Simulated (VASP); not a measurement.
WSe2: single point with PBEsol+D3(BJ)

WSe2, a slab with vacuum:

```
Se W
1.0
     3.26480    0.00000    0.00000
    -1.63240    2.82740    0.00000
     0.00000    0.00000   26.16000
Se W
2 1
Direct
  0.66667 0.33333 0.30009
  0.66667 0.33333 0.42761
  0.33333 0.66667 0.36396
```

```yaml
Program: VASP 6.6.1
Task: single point
Functional: PBEsol
Dispersion: D3(BJ)
Potentials_or_basis: VASP PAW PBE potentials, release 64 (Se, W_sv)
Cutoff: 400 eV
k_mesh: 12 × 12 × 1
Occupations: gaussian, width 0.04 eV
Spin: no spin polarisation
Dipole_correction: yes
Further_INCAR_settings: ALGO = Normal; EDIFF = 1e-06; NBANDS = 20; NELMDL = -8
```

```json
{"Largest force": "0.171 eV/Å", "Band gap on the k mesh": "1.70 eV", "Dispersion energy per atom": "-0.288 eV"}
```

Forces on the atoms (eV/Å):
```
Se   0.000  0.000 -0.081
Se   0.000  0.000  0.171
W    0.000  0.000 -0.090
```

Levels at points of the mesh, in eV from the valence-band top:
| k point | band 11 | band 12 | band 13 | band 14 | band 15 | band 16 |
| --- | --- | --- | --- | --- | --- | --- |
| (0.00, 0.00, 0.00) | -1.18 | -1.18 | -0.41 | 3.09 | 3.09 | 3.29 |
| (0.50, 0.00, 0.00) | -2.18 | -1.03 | -0.84 | 2.55 | 2.88 | 3.79 |

Run time: 100 s on 1 thread of Intel(R) Xeon(R) Processor (Emerald Rapids), on a shared host, peak memory 0.34 GiB.

Caveat: the PAW data sets were made with another functional, which shifts forces and pressure a little; spin-orbit coupling is left out, which moves the levels of the heavy elements.
